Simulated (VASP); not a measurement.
Crystal: PbS2.

```
Pb S
1.0
     5.75965    0.00000    0.00000
    -0.80702    5.70283    0.00000
    -2.47631   -2.85141    4.34866
Pb S
2 4
Direct
  0.75000 0.75000 0.00000
  0.25000 0.25000 0.00000
  0.11903 0.61903 0.73806
  0.88097 0.38097 0.26194
  0.61903 0.88097 0.50000
  0.38097 0.11903 0.50000
```

Base run:

```yaml
Program: VASP 6.6.1
Functional: PBEsol
Potentials_or_basis: VASP PAW PBE potentials, release 64 (Pb_d, S)
Cutoff: 500 eV
k_mesh: 5 × 5 × 5
Occupations: fermi-dirac, width 0.1 eV
Spin: no spin polarisation
```

Its results: band gap on the k mesh 0.73 eV (least direct gap 1.04 eV); pressure -2.0 GPa; largest force 0.146 eV/Å.

**Question.** The run is repeated on the same cell with these changes: k mesh from 5 × 5 × 5 to 3 × 3 × 3. What comes out?

**Answer.** Band gap on the k mesh 0.91 eV (least direct gap 1.31 eV); pressure -2.0 GPa; largest force 0.149 eV/Å.

Caveats: some runs use coarse meshes; the PAW data sets were made with another functional, which shifts forces and pressure a little; spin-orbit coupling is left out, which moves the levels of the heavy elements.

A k mesh can miss the band edges.

Timing: of two timed runs behind this (PBEsol single point; inputs of 6 atoms), the shorter took 23 s of wall time and the longer 56 s, on one MPI rank of Intel Xeon 8481C. Launch command: `mpirun -np 1 vasp_std > vasp.out`. The hosts were shared with other jobs, which can slow a run.
